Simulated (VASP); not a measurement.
# Mg9O8 (a cell with a defect) in VASP: single point with PBE+D3(BJ)

Aim: the single point of Mg9O8 (a cell with a defect) with PBE+D3(BJ).

All numbers are computed with VASP 6.6.1; they aren't measurements. Logs are shortened: lines on timing, memory, paths and dates and some standing lists are left out, and cuts for length are marked.

### Step 1. The cell of the first run

The cell holds a defect, 17 atoms: a = 5.975 Å, b = 5.975 Å, c = 5.975 Å, α = 60.00°, β = 60.00°, γ = 60.00°.

### Step 2. Single point, PBE+D3(BJ)

Input file INCAR:

```
SYSTEM = Mg9O8
ALGO     = Normal         ! electronic algorithm
EDIFF    = 1E-6           ! SCF threshold, eV
ENCUT    = 520            ! plane-wave cutoff, eV
GGA      = PE             ! functional
GGA_COMPAT= .FALSE.      
ISIF     = 2              ! what is computed and relaxed
ISMEAR   = 0              ! smearing method
IVDW     = 12             ! dispersion correction
LASPH    = .TRUE.         ! aspherical terms in the spheres
LCHARG   = .FALSE.        ! write CHGCAR
LREAL    = .FALSE.        ! projectors in reciprocal space
LWAVE    = .FALSE.        ! write WAVECAR
NBANDS   = 47             ! bands
NELM     = 120            ! most SCF steps
PREC     = Accurate       ! precision mode
SIGMA    = 0.02           ! smearing width, eV
```

Input file KPOINTS:

```
k-points
0
G
  2 2 2
  0 0 0
```

Input file POSCAR:

```
Mg9O8
1.0
    0.0000000000      4.2250000000      4.2250000000
    4.2250000000      0.0000000000      4.2250000000
    4.2250000000      4.2250000000      0.0000000000
Mg O
9 8
Direct
    0.0201887574     -0.0044424852     -0.0097934911
    0.0138578698     -0.0217404734      0.5047459172
    0.0232970414      0.5052400000     -0.0293334911
    0.0109375148      0.5067711243      0.5053334911
    0.5153013018     -0.0057550296      0.0041209467
    0.5138746746     -0.0000282840      0.4976396450
    0.5153437870      0.4941371598      0.0062680473
    0.3531176331      0.5529794083      0.5448783432
    0.7712466272      0.4135569231      0.3973422485
    0.2345011834      0.2571442604      0.2569220118
    0.2432453254      0.2381028402      0.7624505325
    0.2365229586      0.7661085207      0.2372663905
    0.2459472189      0.7609666272      0.7604591716
    0.7943997633      0.2139001183      0.2248579882
    0.7863566864      0.2334563314      0.7578605917
    0.7904047337      0.7668984615      0.2322894675
    0.7641705325      0.7468592899      0.7491665089
```

Potentials or basis: VASP PAW PBE potentials, release 64 (Mg, O).

Run with:

```bash
> cat potpaw_PBE.64/Mg/POTCAR potpaw_PBE.64/O/POTCAR > POTCAR
> mpirun -np 1 vasp_std > vasp.out
```

OUTCAR:

```text
SYSTEM = Mg9O8
   EDIFF = 1E-6
   ENCUT = 520
   GGA = PE
   ISIF = 2
   ISMEAR = 0
   IVDW = 12
   LASPH = .TRUE.
   LREAL = .FALSE.
   NELM = 120
   PREC = Accurate
 IVDW          = 12

 ion  position               nearest neighbor table
   1  0.020  0.996  0.990-  14 1.91  16 1.94  12 1.96  13 1.96  11 1.97  15 1.97   6 2.95   2 2.97
                             4 2.98   7 2.98   5 2.98   3 2.98   5 3.00   3 3.00   7 3.00   4 3.00
   2  0.014  0.978  0.505-  17 2.03  12 2.04  13 2.07  10 2.12  14 2.12  15 2.15   9 2.18   8 2.31
                             3 2.81   4 2.82   6 2.95   1 2.97   5 2.98   5 3.00   1 3.01   6 3.03
   3  0.023  0.505  0.971-  11 2.02  13 2.03  17 2.03  10 2.11   9 2.16  14 2.21  16 2.22   8 2.29
                             2 2.81   4 2.81   7 2.97   1 2.98   5 2.98   1 3.00   5 3.00   7 3.02
   4  0.011  0.507  0.505-  17 2.04  12 2.06  11 2.07  16 2.09  15 2.11  10 2.11   9 2.20   8 2.33
                             3 2.81   2 2.82   6 2.96   7 2.98   1 2.98   7 3.00   1 3.00   6 3.02
   5  0.515  0.994  0.004-  17 2.12  16 2.14  12 2.15  15 2.16  11 2.17  10 2.18   6 2.96   1 2.98
                             7 2.98   2 2.98   3 2.98   7 2.99   2 3.00   1 3.00   3 3.00   6 3.01
   6  0.514  1.000  0.498-  14 2.10  16 2.11  17 2.12  11 2.13  13 2.14  10 2.20   7 2.94   2 2.95
                             1 2.95   4 2.96   5 2.96   5 3.01   4 3.02   1 3.03   7 3.03   2 3.03
   7  0.515  0.494  0.006-  14 2.12  17 2.12  12 2.13  15 2.15  13 2.18  10 2.19   6 2.94   3 2.97
                             4 2.98   1 2.98   5 2.98   5 2.99   4 3.00   1 3.00   8 3.02   3 3.02
   8  0.353  0.553  0.545-  12 1.88  13 1.90  11 1.90   9 2.04   3 2.29   2 2.31   4 2.33  15 2.81
                             7 3.02   5 3.04   6 3.07   6 3.11   5 3.14   7 3.17
   9  0.771  0.414  0.397-  14 1.85  16 1.87  15 1.89   8 2.04   3 2.16   2 2.18   4 2.20  10 2.26
                             7 3.12   5 3.17   6 3.20   6 3.28   5 3.31   7 3.36   1 3.62   1 3.65
  10  0.235  0.257  0.257-   4 2.11   3 2.11   2 2.12   5 2.18   7 2.19   6 2.20   9 2.26
  11  0.243  0.238  0.762-   8 1.90   1 1.97   3 2.02   4 2.07   6 2.13   5 2.17
  12  0.237  0.766  0.237-   8 1.88   1 1.96   2 2.04   4 2.06   7 2.13   5 2.15
  13  0.246  0.761  0.760-   8 1.90   1 1.96   3 2.03   2 2.07   6 2.14   7 2.18
  14  0.794  0.214  0.225-   9 1.85   1 1.91   6 2.10   7 2.12   2 2.12   3 2.21
  15  0.786  0.233  0.758-   9 1.89   1 1.97   4 2.11   7 2.15   2 2.15   5 2.16   8 2.81
  16  0.790  0.767  0.232-   9 1.87   1 1.94   4 2.09   6 2.11   5 2.14   3 2.22
  17  0.764  0.747  0.749-   2 2.03   3 2.03   4 2.04   7 2.12   6 2.12   5 2.12

  LATTYP: Found a face centered cubic cell.
 ALAT       =     8.4500000000

  Lattice vectors:

 A1 = (   0.0000000000,   4.2250000000,   4.2250000000)
 A2 = (   4.2250000000,   0.0000000000,   4.2250000000)
 A3 = (   4.2250000000,   4.2250000000,   0.0000000000)

Analysis of symmetry for initial positions (statically):
=====================================================================
 Subroutine PRICEL returns:
 Original cell was already a primitive cell.

 Routine SETGRP: Setting up the symmetry group for a
 face centered cubic supercell.

[... 150 lines left out ...]
     AMIX     =   0.40;   BMIX     =  1.00
     AMIX_MAG =   1.60;   BMIX_MAG =  1.00
  volume/ion in A,a.u.               =       8.87        59.88
  Fermi-wavevector in a.u.,A,eV,Ry     =   1.242852  2.348650 21.016664  1.544681
  Thomas-Fermi vector in A             =   2.377188
   LORBIT       =      0    0 simple, 1 ext, 2 COOP (PROOUT), +10 PAW based schemes
   GGA     = PE    functional components
   LHFCALC =     F    Hartree Fock is set to
   AEXX    =    0.0000 exact exchange contribution
   IVDW    =    12    specifies the selected vdW correction
   LEPSILON=     F    determine dielectric tensor
   LRPA    =     F    only Hartree local field effects (RPA)
 non-spin polarized calculation
 Gauss-broadening in eV      SIGMA  =   0.02
  energy-cutoff  :      520.00
  volume of cell :      150.84
 maximum number of plane-waves:      4092
 NGX is ok and might be reduce to    48

 number of electron      65.9999996 magnetization

 Free energy of the ion-electron system (eV)
  ---------------------------------------------------
  ext. energy  EPLUGINS =         0.00000000
  ---------------------------------------------------
  free energy    TOTEN  =       -82.23815105 eV

  energy without entropy =      -82.23815105  energy(sigma->0) =      -82.23815105

 E-fermi :   9.9046     XC(G=0): -11.3804

 val. band max:        9.7401466430   @ k =   0.5000   0.0000   0.5000
 cond. band min:      10.0078672891   @ k =   0.0000   0.0000   0.5000
 fundamental gap:      0.2677206461
 Fermi energy:         9.9045986531

 k-point     1 :       0.0000    0.0000    0.0000
  band No.  band energies     occupation
      1     -13.8062      2.00000
      2     -12.6833      2.00000
      3     -12.5063      2.00000
      4     -12.4492      2.00000
      5     -12.3745      2.00000
      6     -12.2723      2.00000
[... 373 lines left out ...]
     44      14.8471      0.00000
     45      15.0490      0.00000
 [bands above 45 left out]

------------------------ aborting loop because EDIFF is reached ----------------------------------------

 Edisp (eV)   -5.60557

 E8    (eV) :    -2.2242

  FORCE on cell =-STRESS in cart. coord.  units (eV):
  Direction    XX          YY          ZZ          XY          YZ          ZX
  --------------------------------------------------------------------------------------
  -------------------------------------------------------------------------------------
  Total      33.66305    31.01441    32.41279    -4.95276     4.63498    -4.83225
  in kB     357.56407   329.43066   344.28399   -52.60751    49.23210   -51.32745
  external pressure =      343.76 kB  Pullay stress =        0.00 kB

 VOLUME and BASIS-vectors are now :
 -----------------------------------------------------------------------------
  energy-cutoff  :      520.00
  volume of cell :      150.84
      direct lattice vectors                 reciprocal lattice vectors
     0.000000000  4.225000000  4.225000000    -0.118343195  0.118343195  0.118343195
     4.225000000  0.000000000  4.225000000     0.118343195 -0.118343195  0.118343195
     4.225000000  4.225000000  0.000000000     0.118343195  0.118343195 -0.118343195

 POSITION                                       TOTAL-FORCE (eV/Angst)
 -----------------------------------------------------------------------------------
      8.38985      4.26892      4.29153        -0.015670      0.007105      0.018188
      6.26570      2.19110      4.19170         0.028082      0.037923     -0.003456
      6.23571      4.19950      2.23307         0.107668      0.080940     -0.082231
      4.27614      2.18124      2.18732         0.095957      0.075243      0.053195
      4.21810      2.19456      6.37783        -0.024215     -0.059579     -0.010548
      6.32741      4.27365      6.39600        -0.075029     -0.019372      0.014422
[... 9 lines left out ...]
      4.22157      4.32088      6.57961        -0.172084     -0.164473      0.034199
      6.32071      6.39385      6.38410         0.013650     -0.000986     -0.003105
 -----------------------------------------------------------------------------------
    total drift:                                0.000473     -0.000547     -0.000037

  FREE ENERGIE OF THE ION-ELECTRON SYSTEM (eV)
  ---------------------------------------------------
  free  energy   TOTEN  =       -87.8437235062 eV

  energy  without entropy=      -87.8437235062  energy(sigma->0) =      -87.84372351
```

OSZICAR:

```text
N       E                     dE             d eps       ncg     rms          rms(c)
DAV:   1     0.354576711980E+03    0.35458E+03   -0.33204E+04   760   0.130E+03
DAV:   2    -0.720551008451E+02   -0.42663E+03   -0.41452E+03   943   0.279E+02
DAV:   3    -0.962828305699E+02   -0.24228E+02   -0.24103E+02   929   0.685E+01
DAV:   4    -0.964744780443E+02   -0.19165E+00   -0.19140E+00   912   0.662E+00
DAV:   5    -0.964757564681E+02   -0.12784E-02   -0.12782E-02   894   0.537E-01    0.214E+01
DAV:   6    -0.826157447262E+02    0.13860E+02   -0.52217E+01   886   0.332E+01    0.625E+00
DAV:   7    -0.823884246711E+02    0.22732E+00   -0.14363E+00   851   0.564E+00    0.391E+00
DAV:   8    -0.822431453937E+02    0.14528E+00   -0.29804E-01   891   0.320E+00    0.586E-01
DAV:   9    -0.822375254729E+02    0.56199E-02   -0.26271E-02   929   0.905E-01    0.206E-01
DAV:  10    -0.822380561699E+02   -0.53070E-03   -0.48167E-03   874   0.316E-01    0.122E-01
DAV:  11    -0.822381619173E+02   -0.10575E-03   -0.10221E-03   913   0.215E-01    0.483E-02
DAV:  12    -0.822381460782E+02    0.15839E-04   -0.16944E-04   978   0.969E-02    0.173E-02
DAV:  13    -0.822381509277E+02   -0.48494E-05   -0.48379E-05   888   0.347E-02    0.805E-03
DAV:  14    -0.822381510467E+02   -0.11907E-06   -0.33517E-06   785   0.142E-02
   1 F= -.87843724E+02 E0= -.87843724E+02  d E =-.372073E-14
```

Wall time 89 s (1 thread of Intel Xeon 8481C, shared host); peak memory 0.33 GiB.

What came out:

```
Free energy                : -87.8437 eV
Pressure                   : 34.4 GPa
Largest force              : 0.282 eV/Å
Band gap on the k mesh     : 0.27 eV
Dispersion energy per atom : -0.330 eV
```

Forces in eV/Å, atoms in the order of the input:
```
Mg  -0.016  0.007  0.018
Mg   0.028  0.038 -0.003
Mg   0.108  0.081 -0.082
Mg   0.096  0.075  0.053
Mg  -0.024 -0.060 -0.011
Mg  -0.075 -0.019  0.014
Mg  -0.052 -0.063  0.004
Mg  -0.099  0.037  0.049
Mg   0.248  0.124 -0.050
O   -0.050 -0.113 -0.027
O   -0.017  0.013 -0.025
O   -0.027 -0.042  0.032
O   -0.003 -0.002  0.000
O    0.046 -0.034  0.153
O   -0.003  0.121 -0.157
O   -0.172 -0.164  0.034
O    0.014 -0.001 -0.003
```

Caveat: the k points lie up to 0.64 Å⁻¹ apart.
